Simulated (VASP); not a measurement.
Wanted: the native input for a VASP 6.6.1 run.

```yaml
Task: single point
Functional: LDA
Potentials_or_basis: VASP PAW LDA potentials, release 64 (C)
Cutoff: 600 eV
k_mesh: 10 × 10 × 10
Occupations: gaussian, width 0.02 eV
Spin: no spin polarisation
Dipole_correction: no
Further_INCAR_settings: ALGO = Normal; EDIFF = 1e-06; NBANDS = 11
```

The structure of C lies in POSCAR:

```
C
1.0
    0.0000000000      1.7834049187      1.7610041723
    1.7834049187      0.0000000000      1.7610041723
    1.7834049187      1.7834049187      0.0000000000
C
2
Direct
    0.0000000000      0.0000000000      0.0000000000
    0.2500000000      0.2500000000      0.2500000000
```

This cell differs from its parent crystal: strained cell.

One way to write it, as run:

INCAR

```
SYSTEM = C
PREC = Accurate
ENCUT = 600
EDIFF = 1E-6
ISMEAR = 0
SIGMA = 0.02
LREAL = .False.
LASPH = .True.
NELM = 120
ALGO = Normal
ISIF = 2
LWAVE = .False.
LCHARG = .False.
NBANDS = 11
GGA_COMPAT = .False.
```

KPOINTS

```
regular mesh
0
Gamma
  10 10 10
  0 0 0
```

Potentials or basis: VASP PAW LDA potentials, release 64 (C).

Launch:

```bash
$ cat potpaw_LDA.64/C/POTCAR > POTCAR
$ mpirun -np 1 vasp_std > vasp.out
```

Results of the run:

```
Pressure               : -6.9 GPa
Band gap on the k mesh : 3.83 eV (least direct gap 5.35 eV)
```

Caveat: the cell differs from its parent crystal (strained cell); the stress differs along the axes, from -11 to 1 GPa.

Run time: 7.3 s on 1 thread of Intel Xeon 8481C (shared host), peak memory 0.12 GiB.
